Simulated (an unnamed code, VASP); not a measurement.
## One calculation of Co, two programs

POSCAR

```
Co
1.0
    0.0000000000      2.4691666902      2.4691666902
    2.4691666902      0.0000000000      2.4691666902
    2.4691666902      2.4691666902      0.0000000000
Co
2
Direct
    0.1250000000      0.1250000000      0.1250000000
    0.8750000000      0.8750000000      0.8750000000
```

The input INCAR.step1:

```
PREC = Accurate ; ENCUT = 520
EDIFF = 1E-5 ; ISMEAR = -1
SIGMA = 0.1 ; LREAL = False
LASPH = True ; NELM = 150
ALGO = Normal ; ISIF = 2
LWAVE = True ; ISPIN = 2
MAGMOM = -1.659 -1.659 ; LORBIT = 11
LMAXMIX = 4 ; GGA = PE
NBANDS = 20 ; KPAR = 2
```

The input INCAR.step2:

```
PREC = Accurate ; ENCUT = 520
EDIFF = 1E-6 ; ISMEAR = -1
SIGMA = 0.1 ; LREAL = False
LASPH = True ; NELM = 150
ALGO = Normal ; ISIF = 2
LWAVE = False ; LCHARG = True
ISPIN = 2 ; MAGMOM = -1.659 -1.659
LORBIT = 11 ; LMAXMIX = 4
GGA = PE ; LHFCALC = True
HFSCREEN = 0.2079 ; PRECFOCK = Normal
LVHAR = True ; ISTART = 1
NBANDS = 20 ; KPAR = 2
```

File KPOINTS:

```
regular mesh
0
Gamma
  6 6 6
```

Input for the unnamed code:

```yaml
crystal:
  lattice:
    - [0.0, 2.4691666902, 2.4691666902]
    - [2.4691666902, 0.0, 2.4691666902]
    - [2.4691666902, 2.4691666902, 0.0]
  atoms:
    - { symbol: Co, position: [0.125, 0.125, 0.125], spin: -1.659 }
    - { symbol: Co, position: [0.875, 0.875, 0.875], spin: -1.659 }
hamiltonian:
  xc: hse06
  pseudopotentials:
    kind: paw
    paw:
      Co: "pseudopotentials/Co.paw"
basis:
  ecutwfc: 420
  fft_grid_basis: typed
kpoints:
  mp_grid: { grid: [6, 6, 6], shift: [0, 0, 0] }
magnetization:
  spin_polarized: true
scf:
  occupations: { method: fermi_dirac, width: 0.1 }
```

Alike in both runs: task single point; functional HSE06; k mesh 6 × 6 × 6; occupations fermi-dirac, width 0.1 eV; collinear spin.

|  | VASP | unnamed code |
| --- | --- | --- |
| version | VASP 6.6.1 | unnamed code |
| potentials or method | VASP PAW PBE potentials, release 64 (Co) | plane waves (420 eV) with PAW, scalar-relativistic |
| plane-wave cutoff (eV) | 520 | 420 |
| valence electrons in the cell | 18 | 34 |

The unnamed code gave:

| Quantity | Value |
| --- | --- |
| net moment per atom (μB) | 1.84 |
| size of the moment on the site where the two differ most (μB) | 2.03 |

Task: What did VASP give for the same quantities?

Result: net moment per atom (μB): 1.83; size of the moment on the site where the two differ most (μB): 1.86.

Site moments also hang on the region over which each program counts them. VASP's potentials hold 18 valence electrons a cell and the unnamed code's 34, so a difference there can come from the potentials and not from the codes. The unnamed code's warnings: filled band counts differ across k points, stability check not made.

The k mesh is coarse, so the values compare programs but aren't converged.

Run times:

- unnamed code: 8.8 s of wall time on 4 threads of an Intel Xeon Platinum 8375C (Ice Lake), started by `dft run input.yaml --threads 4 --pin off --max-ram 8192MiB --backend cpu --events-out ev --progress --plain --runs-dir out`.

Each run was timed once on a host shared with other jobs, which can slow it. A time includes anything else that the run computed. The unnamed code was a development build.
